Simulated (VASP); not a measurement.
# BaCdCl4 in VASP: a series of runs

The runs below take BaCdCl4 through single point, with PBE.

Program: VASP 6.6.1. These are calculated values, not measurements. Logs are shortened: lines on timing, memory, paths and dates and some standing lists are left out, and cuts for length are marked.

## (1) The cell of the first run

It takes space group I-4 (No. 82, tetragonal). The conventional cell has a = 6.916 Å, b = 6.916 Å, c = 8.080 Å, α = 90.00°, β = 90.00°, γ = 90.00°. Ba (site symmetry -4) has 8 Cl at 3.22 to 3.28 Å and 2 Cd at 4.04 Å within 4.2 Å. Within 3.3 Å of Cd (site symmetry -4) lie 4 Cl at 2.49 Å. Cl (site symmetry 1) has 1 Cd at 2.49 Å and 2 Ba at 3.22 to 3.28 Å within 3.3 Å.

The cell was built from a structure type or drawn by symmetry, and may not be a known phase.

## (2) Single point, PBE

INCAR

```
SYSTEM = BaCdCl4
  ALGO = Normal
  EDIFF = 1E-6
  ENCUT = 520
  GGA = PE
  ISIF = 2
  ISMEAR = 0
  LASPH = .True.
  LCHARG = .True.
  LELF = .True.
  LREAL = .False.
  LVHAR = .True.
  LWAVE = .False.
  NBANDS = 34
  NELM = 100
  PREC = Accurate
  SIGMA = 0.15
```

KPOINTS

```
k-points
0
Gamma
  3 3 3
  0 0 0
```

POSCAR

```
BaCdCl4
1.0
   -3.4581670820      3.4581670820      4.0400006216
    3.4581670820     -3.4581670820      4.0400006216
    3.4581670820      3.4581670820     -4.0400006216
Ba Cd Cl
1 1 4
Direct
    0.5000000000      0.5000000000      0.0000000000
    0.0000000000      0.0000000000      0.0000000000
    0.9734841866      0.3863308534      0.9989003438
    0.3874305096      0.9745838429      0.0010996562
    0.6136691466      0.6125694904      0.5871533333
    0.0254161571      0.0265158134      0.4128466667
```

Potentials or basis: VASP PAW PBE potentials, release 64 (Ba_sv, Cd, Cl).

Command:

```bash
$ cat potpaw_PBE.64/Ba_sv/POTCAR potpaw_PBE.64/Cd/POTCAR potpaw_PBE.64/Cl/POTCAR > POTCAR
$ mpirun -np 1 vasp_std > vasp.out
```

OUTCAR:

```text
SYSTEM = BaCdCl4
   EDIFF = 1E-6
   ENCUT = 520
   GGA = PE
   ISIF = 2
   ISMEAR = 0
   LASPH = .True.
   LREAL = .False.
   NELM = 100
   PREC = Accurate

 ion  position               nearest neighbor table
   1  0.500  0.500  0.000-   3 3.22   6 3.22   5 3.22   4 3.22   4 3.28   5 3.28   6 3.28   3 3.28
                             2 4.04   2 4.04
   2  0.000  0.000  0.000-   6 2.49   5 2.49   4 2.49   3 2.49   1 4.04   1 4.04
   3  0.973  0.386  0.999-   2 2.49   1 3.22   1 3.28
   4  0.387  0.975  0.001-   2 2.49   1 3.22   1 3.28
   5  0.614  0.613  0.587-   2 2.49   1 3.22   1 3.28
   6  0.025  0.027  0.413-   2 2.49   1 3.22   1 3.28

  LATTYP: Found a body centered tetragonal cell.
 ALAT       =     6.9163341640
 C/A-ratio  =     1.1682491117

  Lattice vectors:

 A1 = (  -3.4581670820,   3.4581670820,   4.0400006216)
 A2 = (   3.4581670820,  -3.4581670820,   4.0400006216)
 A3 = (   3.4581670820,   3.4581670820,  -4.0400006216)

Analysis of symmetry for initial positions (statically):
=====================================================================
 Subroutine PRICEL returns:
 Original cell was already a primitive cell.

 Routine SETGRP: Setting up the symmetry group for a
 body centered tetragonal supercell.

 Subroutine GETGRP returns: Found  4 space group operations
 (whereof  4 operations were pure point group operations)
 out of a pool of 16 trial point group operations.

The static configuration has the point symmetry S_4 .

Analysis of symmetry for dynamics (positions and initial velocities):
=====================================================================
 Subroutine PRICEL returns:
 Original cell was already a primitive cell.

 Routine SETGRP: Setting up the symmetry group for a
 body centered tetragonal supercell.

 Subroutine GETGRP returns: Found  4 space group operations
 (whereof  4 operations were pure point group operations)
 out of a pool of 16 trial point group operations.

The dynamic configuration has the point symmetry S_4 .

 Subroutine INISYM returns: Found  4 space group operations
 (whereof  4 operations are pure point group operations),
 and found     1 'primitive' translations

----------------------------------------------------------------------------------------

                                     Primitive cell

  volume of cell :     193.2562
[... 78 lines left out ...]
   EDIFF  = 0.1E-05   stopping-criterion for ELM
   LREAL  =      F    real-space projection
   EDIFFG = 0.1E-04   stopping-criterion for IOM
   NSW    =      0    number of steps for IOM
   IBRION =     -1    ionic relax: 0-MD 1-quasi-New 2-CG
   NFREE  =      0    steps in history (QN), initial steepest desc. (CG)
   ISIF   =      2    stress and relaxation
   ISYM   =      2    0-nonsym 1-usesym 2-fastsym
   POTIM  = 0.5000    time-step for ionic-motion
   TEBEG  =    0.0;   TEEND  =   0.0 temperature during run
   PSTRESS=    0.0 pullay stress
   NELECT =      50.0000    total number of electrons
   NUPDOWN=      -1.0000    fix difference up-down
   EMIN   =  10.00;   EMAX   =-10.00  energy-range for DOS
   EFERMI =   0.00;   METHOD = LEGACY
   ISMEAR =     0;   SIGMA  =   0.15  broadening in eV -4-tet -1-fermi 0-gaus
   EFERMI_NEDOS =   21; number of points for ismear=-14 and -15
   IALGO  =     38    algorithm
   IMIX   =      4    mixing-type and parameters
     AMIX     =   0.40;   BMIX     =  1.00
     AMIX_MAG =   1.60;   BMIX_MAG =  1.00
  volume/ion in A,a.u.               =      32.21       217.36
  Fermi-wavevector in a.u.,A,eV,Ry     =   1.043167  1.971299 14.805815  1.088197
  Thomas-Fermi vector in A             =   2.177864
   LORBIT       =      0    0 simple, 1 ext, 2 COOP (PROOUT), +10 PAW based schemes
   GGA     = PE    functional components
   LHFCALC =     F    Hartree Fock is set to
   AEXX    =    0.0000 exact exchange contribution
   IVDW    =     0    specifies the selected vdW correction
   LEPSILON=     F    determine dielectric tensor
   LRPA    =     F    only Hartree local field effects (RPA)
 non-spin polarized calculation
 Gauss-broadening in eV      SIGMA  =   0.15
  energy-cutoff  :      520.00
  volume of cell :      193.26
 maximum number of plane-waves:      5227
   NGX = 23   NGY = 23   NGZ = 23

 number of electron      49.9999999 magnetization

 Free energy of the ion-electron system (eV)
  ---------------------------------------------------
  ext. energy  EPLUGINS =         0.00000000
  ---------------------------------------------------
  free energy    TOTEN  =       -20.66157166 eV

  energy without entropy =      -20.66157166  energy(sigma->0) =      -20.66157166

 E-fermi :  -0.2956     XC(G=0):  -7.8298

 val. band max:       -0.9742833440   @ k =  -0.3333  -0.3333   0.3333
 cond. band min:       2.7852400046   @ k =   0.0000   0.0000   0.0000
 fundamental gap:      3.7595233486
 Fermi energy:        -0.2955947229

 k-point     1 :       0.0000    0.0000    0.0000
  band No.  band energies     occupation
      1     -26.7055      2.00000
      2     -14.1993      2.00000
      3     -13.8931      2.00000
      4     -13.8931      2.00000
      5     -13.8025      2.00000
      6     -11.9268      2.00000
[... 211 lines left out ...]
     33       6.8010      0.00000
     34       6.9265      0.00000

------------------------ aborting loop because EDIFF is reached ----------------------------------------

  FORCE on cell =-STRESS in cart. coord.  units (eV):
  Direction    XX          YY          ZZ          XY          YZ          ZX
  --------------------------------------------------------------------------------------
  -------------------------------------------------------------------------------------
  Total        0.3277802      0.3277802      0.3142694      0.0000000     -0.0000000      0.0000000
  in kB        2.7174396      2.7174396      2.6054298      0.0000000     -0.0000000      0.0000000
  external PRESSURE =       2.6801030 kB  Pullay stress =       0.0000000 kB

 VOLUME and BASIS-vectors are now :
 -----------------------------------------------------------------------------
  energy-cutoff  :      520.00
  volume of cell :      193.26
      direct lattice vectors                 reciprocal lattice vectors
    -3.458167082  3.458167082  4.040000622     0.000000000  0.144585264  0.123762357
     3.458167082 -3.458167082  4.040000622     0.144585264  0.000000000  0.123762357
     3.458167082  3.458167082 -4.040000622     0.144585264  0.144585264  0.000000000

 POSITION                                       TOTAL-FORCE (eV/Angst)
 -----------------------------------------------------------------------------------
      0.00000      0.00000      4.04000        -0.000000     -0.000000     -0.000000
      0.00000      0.00000      0.00000        -0.000000     -0.000000     -0.000000
      1.42389      5.48484      1.45810         0.005818      0.002410      0.047618
      2.03428     -2.02667      5.49810        -0.005818     -0.002410      0.047618
      2.02667      2.03428      2.58191         0.002410     -0.005818     -0.047618
      1.43150      1.42389     -1.45810        -0.002410      0.005818     -0.047618
 -----------------------------------------------------------------------------------
    total drift:                                0.000003      0.000004      0.000004

  FREE ENERGIE OF THE ION-ELECTRON SYSTEM (eV)
  ---------------------------------------------------
  free  energy   TOTEN  =       -20.6615716583 eV

  energy  without entropy=      -20.6615716583  energy(sigma->0) =      -20.66157166
```

It took 65 s on 1 thread of Intel Xeon Platinum 8488C (Sapphire Rapids), shared host; peak memory 0.33 GiB.

Results:

```yaml
Free_energy: -20.6616 eV
Pressure: 0.3 GPa
Largest_force: 0.048 eV/Å
Band_gap_on_the_k_mesh: 3.76 eV (least direct gap 3.87 eV)
```

Forces in eV/Å, atoms in the order of the input:
```
Ba   0.000  0.000  0.000
Cd   0.000  0.000  0.000
Cl   0.006  0.002  0.048
Cl  -0.006 -0.002  0.048
Cl   0.002 -0.006 -0.048
Cl  -0.002  0.006 -0.048
```

Caveat: spin-orbit coupling is left out, which moves the levels of the heavy elements; an odd mesh through Γ misses points on the zone boundary, where band edges can lie.

## (3) Single point, PBE

INCAR

```
SYSTEM = BaCdCl4
ALGO = Normal ; EDIFF = 1E-7
ENCUT = 520 ; GGA = PE
ISIF = 2 ; ISMEAR = 0
LASPH = .True. ; LCHARG = .False.
LREAL = .False. ; LWAVE = .False.
NBANDS = 62 ; NELM = 80
PREC = Accurate ; SIGMA = 0.1
```

KPOINTS

```
k-points
0
Gamma
  2 2 2
  0 0 0
```

POSCAR

```
BaCdCl4
1.0
   -3.4711609404      3.4711609404      4.0138598591
   -3.4711609404     -3.4711609404      4.0138598591
    6.9423218808      0.0000000000      8.0277197183
Ba Cd Cl
2 2 8
Direct
    0.2500000000      0.2500000000      0.2500000000
    0.7500000000      0.7500000000      0.7500000000
    0.5000000000      0.5000000000      0.5000000000
    0.0000000000      1.0000000000      0.0000000000
    0.7853840624      0.1942672128      0.1942672128
    0.2853840624      0.6942672128      0.6942672128
    0.8987087880      0.4898256376      0.4898256376
    0.3987087880      0.9898256376      0.9898256376
    0.3057327872      0.7146159376      0.3057327872
    0.8057327872      0.2146159376      0.8057327872
    0.0101743624      0.6012912120      0.0101743624
    0.5101743624      0.1012912120      0.5101743624
```

Potentials or basis: VASP PAW PBE potentials, release 64 (Ba_sv, Cd, Cl).

Command:

```bash
$ cat potpaw_PBE.64/Ba_sv/POTCAR potpaw_PBE.64/Cd/POTCAR potpaw_PBE.64/Cl/POTCAR > POTCAR
$ mpirun -np 1 vasp_std > vasp.out
```

OUTCAR:

```text
SYSTEM = BaCdCl4
   EDIFF = 1E-7
   ENCUT = 520
   GGA = PE
   ISIF = 2
   ISMEAR = 0
   LASPH = .True.
   LREAL = .False.
   NELM = 80
   PREC = Accurate

 ion  position               nearest neighbor table
   1  0.250  0.250  0.250-   5 3.23   9 3.23   8 3.23  12 3.23   5 3.26   9 3.26   7 3.26  11 3.26
                             4 4.01   3 4.01
   2  0.750  0.750  0.750-   6 3.23  10 3.23   7 3.23  11 3.23   6 3.26  10 3.26  12 3.26   8 3.26
                             4 4.01   3 4.01
   3  0.500  0.500  0.500-   7 2.49  12 2.49   9 2.49   6 2.49   1 4.01   2 4.01
   4  0.000  0.000  0.000-   8 2.49  11 2.49  10 2.49   5 2.49   1 4.01   2 4.01
   5  0.785  0.194  0.194-   4 2.49   1 3.23   1 3.26
   6  0.285  0.694  0.694-   3 2.49   2 3.23   2 3.26
   7  0.899  0.490  0.490-   3 2.49   2 3.23   1 3.26
   8  0.399  0.990  0.990-   4 2.49   1 3.23   2 3.26
   9  0.306  0.715  0.306-   3 2.49   1 3.23   1 3.26
  10  0.806  0.215  0.806-   4 2.49   2 3.23   2 3.26
  11  0.010  0.601  0.010-   4 2.49   2 3.23   1 3.26
  12  0.510  0.101  0.510-   3 2.49   1 3.23   2 3.26

  LATTYP: Found a base centered monoclinic cell.
 ALAT       =    10.6132048398
[... 594 lines left out ...]

------------------------ aborting loop because EDIFF is reached ----------------------------------------

  FORCE on cell =-STRESS in cart. coord.  units (eV):
  Direction    XX          YY          ZZ          XY          YZ          ZX
  --------------------------------------------------------------------------------------
  -------------------------------------------------------------------------------------
  Total        0.6573522      0.6572076      0.9327794      0.0000000      0.0000000     -0.0304668
  in kB        2.7221183      2.7215197      3.8626721      0.0000000      0.0000000     -0.1261641
  external PRESSURE =       3.1021034 kB  Pullay stress =       0.0000000 kB

 VOLUME and BASIS-vectors are now :
 -----------------------------------------------------------------------------
  energy-cutoff  :      520.00
  volume of cell :      386.90
      direct lattice vectors                 reciprocal lattice vectors
    -3.471160940  3.471160940  4.013859859    -0.072022013  0.144044027  0.062284187
    -3.471160940 -3.471160940  4.013859859    -0.072022013 -0.144044027  0.062284187
     6.942321881  0.000000000  8.027719718     0.072022013  0.000000000  0.062284187

 POSITION                                       TOTAL-FORCE (eV/Angst)
 -----------------------------------------------------------------------------------
      0.00000      0.00000      4.01386         0.000000     -0.018690      0.000000
      0.00000      0.00000     12.04158         0.000000     -0.018690      0.000000
      0.00000      0.00000      8.02772         0.000000      0.000875      0.000000
      0.00000      0.00000      0.00000         0.000000      0.000875      0.000000
     -2.05186      2.05186      5.49171         0.009986     -0.010500     -0.004214
      1.41930     -1.41930      9.50557         0.009986     -0.010500     -0.004214
     -1.41930      1.41930      9.50557        -0.020018      0.019407      0.001161
      2.05186     -2.05186     13.51943        -0.020018      0.019407      0.001161
     -1.41930     -1.41930      6.54987        -0.009986     -0.010500      0.004214
      2.05186      2.05186     10.56373        -0.009986     -0.010500      0.004214
     -2.05186     -2.05186      2.53601         0.020018      0.019407     -0.001161
      1.41930      1.41930      6.54987         0.020018      0.019407     -0.001161
 -----------------------------------------------------------------------------------
    total drift:                               -0.000000     -0.000561     -0.000000

  FREE ENERGIE OF THE ION-ELECTRON SYSTEM (eV)
  ---------------------------------------------------
  free  energy   TOTEN  =       -41.3035105477 eV

  energy  without entropy=      -41.3035105477  energy(sigma->0) =      -41.30351055
```

OSZICAR:

```text
N       E                     dE             d eps       ncg     rms          rms(c)
DAV:   1     0.785832793270E+03    0.78583E+03   -0.45011E+04   744   0.141E+03
DAV:   2     0.290851766169E+02   -0.75675E+03   -0.73955E+03  1002   0.305E+02
DAV:   3    -0.419511333916E+02   -0.71036E+02   -0.70668E+02   824   0.984E+01
DAV:   4    -0.436566100217E+02   -0.17055E+01   -0.16992E+01  1024   0.149E+01
DAV:   5    -0.437069038351E+02   -0.50294E-01   -0.50279E-01  1064   0.226E+00    0.121E+01
DAV:   6    -0.413850185195E+02    0.23219E+01   -0.50888E+00   946   0.152E+01    0.106E+01
DAV:   7    -0.412689086928E+02    0.11611E+00   -0.20724E+00   864   0.544E+00    0.592E+00
DAV:   8    -0.413141574232E+02   -0.45249E-01   -0.47248E-01   864   0.422E+00    0.140E+00
DAV:   9    -0.412976457473E+02    0.16512E-01   -0.10500E-01   920   0.231E+00    0.421E-01
DAV:  10    -0.413024097538E+02   -0.47640E-02   -0.12098E-02   872   0.499E-01    0.195E-01
DAV:  11    -0.413030632841E+02   -0.65353E-03   -0.40312E-04   936   0.814E-02    0.713E-02
DAV:  12    -0.413034996370E+02   -0.43635E-03   -0.55541E-04   824   0.128E-01    0.201E-02
DAV:  13    -0.413035056184E+02   -0.59814E-05   -0.32501E-05  1072   0.220E-02    0.138E-02
DAV:  14    -0.413035098159E+02   -0.41975E-05   -0.45698E-06   848   0.919E-03    0.632E-03
DAV:  15    -0.413035106422E+02   -0.82631E-06   -0.17609E-06   864   0.668E-03    0.286E-03
DAV:  16    -0.413035105477E+02    0.94508E-07   -0.55437E-08   600   0.975E-04
   1 F= -.41303511E+02 E0= -.41303511E+02  d E =-.451906E-14
```

stdout:

```text
POSCAR found type information on POSCAR BaCdCl
 POSCAR found :  3 types and      12 ions
 scaLAPACK will be used
 LDA part: xc-table for (Slater+PW92), standard interpolation
 POSCAR, INCAR and KPOINTS ok, starting setup
 FFT: planning ... GRIDC
 FFT: planning ... GRID_SOFT
 FFT: planning ... GRID
 WAVECAR not read
 entering main loop
```

Run time: 2.5 min. Hardware: 1 thread of Intel Xeon Platinum 8488C (Sapphire Rapids), shared host; peak memory 0.5 GiB.

What came out:

| Item | Value |
| --- | --- |
| Free energy | -41.3035 eV |
| Pressure | 0.3 GPa |
| Largest force | 0.028 eV/Å |
| Band gap on the k mesh | 3.73 eV |

Forces in eV/Å, atoms in the order of the input:
```
Ba   0.000 -0.019  0.000
Ba   0.000 -0.019  0.000
Cd   0.000  0.001  0.000
Cd   0.000  0.001  0.000
Cl   0.010 -0.011 -0.004
Cl   0.010 -0.011 -0.004
Cl  -0.020  0.019  0.001
Cl  -0.020  0.019  0.001
Cl  -0.010 -0.011  0.004
Cl  -0.010 -0.011  0.004
Cl   0.020  0.019 -0.001
Cl   0.020  0.019 -0.001
```

Caveat: the k points lie up to 0.54 Å⁻¹ apart; spin-orbit coupling is left out, which moves the levels of the heavy elements.

(Part 1 of 2 ends here.)
